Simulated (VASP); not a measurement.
A run of VASP 6.6.1:

The input INCAR:

```
SYSTEM = Mg5CdS6
ALGO = Normal ; EDIFF = 1E-6
ENCUT = 520 ; GGA = PE
ISIF = 2 ; ISMEAR = 0
LASPH = .True. ; LCHARG = .False.
LREAL = .False. ; LWAVE = .False.
NBANDS = 41 ; NELM = 60
PREC = Accurate ; SIGMA = 0.02
```

The input KPOINTS:

```
k-points
0
Gamma
  8 8 2
  0 0 0
```

Contents of POSCAR:

```
Mg5CdS6
1.0
    3.7350565318      0.0000000000      0.0000000000
    0.0000000000      3.7350565318      0.0000000000
    0.0000000000      0.0000000000     15.8645470527
Mg Cd S
5 1 6
Direct
    0.0000000000      0.0000000000      0.6634564073
    0.5000000000      0.5000000000      0.5000000000
    0.0000000000      0.0000000000      0.3365435927
    0.5000000000      0.5000000000      0.1710075961
    0.5000000000      0.5000000000      0.8289924039
    0.0000000000      0.0000000000      0.0000000000
    0.0000000000      0.0000000000      0.5000000000
    0.5000000000      0.5000000000      0.3358986145
    0.0000000000      0.0000000000      0.1727905134
    0.5000000000      0.5000000000      0.0000000000
    0.0000000000      0.0000000000      0.8272094866
    0.5000000000      0.5000000000      0.6641013855
```

Potentials or basis: VASP PAW PBE potentials, release 64 (Mg, Cd, S).

Launch:

```console
$ cat potpaw_PBE.64/Mg/POTCAR potpaw_PBE.64/Cd/POTCAR potpaw_PBE.64/S/POTCAR > POTCAR
$ mpirun -np 1 vasp_std > vasp.out
```

Hardware: 1 thread of Intel(R) Xeon(R) Platinum 8488C (Sapphire Rapids) (shared host).

How long does it take, and how much memory?

Wall time 3.5 min on 1 thread of Intel(R) Xeon(R) Platinum 8488C (Sapphire Rapids), with other jobs on the host, peak memory 0.42 GiB. Counts: scf iterations 14, k points 30.
